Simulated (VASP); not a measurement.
Input of a VASP 6.6.1 run:

The input INCAR:

```
PREC = Accurate ; ENCUT = 600
EDIFF = 1E-7 ; ISMEAR = 0
SIGMA = 0.2 ; LREAL = F
LASPH = T ; NELM = 120
ALGO = Normal ; ISIF = 3
LWAVE = F ; LCHARG = F
GGA = PE ; IBRION = 2
NSW = 36 ; EDIFFG = -0.08
GGA_COMPAT = F ; NELMIN = 4
```

File KPOINTS:

```
regular mesh
0
Gamma
  5 5 5
```

POSCAR

```
Ti3C
1.0
    3.8298519600      0.0000000000      0.0000000000
    0.0000000000      3.8298519600      0.0000000000
    0.0000000000      0.0000000000      3.8298519600
Ti C
3 1
Direct
    0.5000000000      0.5000000000      0.0000000000
    0.5000000000      0.0000000000      0.5000000000
    0.0000000000      0.5000000000      0.5000000000
    0.0000000000      0.0000000000      0.0000000000
```

Potentials or basis: VASP PAW PBE potentials, release 64 (Ti_sv, C).

The run is started by

```sh
$ cat potpaw_PBE.64/Ti_sv/POTCAR potpaw_PBE.64/C/POTCAR > POTCAR
$ mpirun -np 1 vasp_std > vasp.out
```

(1) Estimate the relaxed cell.

(2) Predict the band gap on the k mesh.

(3) Predict the space group after relaxing (to 0.1 Å).

(4) What does it give for the relaxed volume?

Results:

(1) a = 3.709 Å, b = 3.709 Å, c = 3.709 Å, α = 90.00°, β = 90.00°, γ = 90.00°.

(2) zero (bands 20 and 21 overlap by 1.75 eV).

(3) Pm-3m (No. 221).

(4) 12.75 Å³/atom.

Time and hardware: the PBE cell relaxation behind this (4 atoms in its input) took 86 s (wall time) on one MPI rank of Intel Xeon 8481C. The host was shared, so the time is rough.
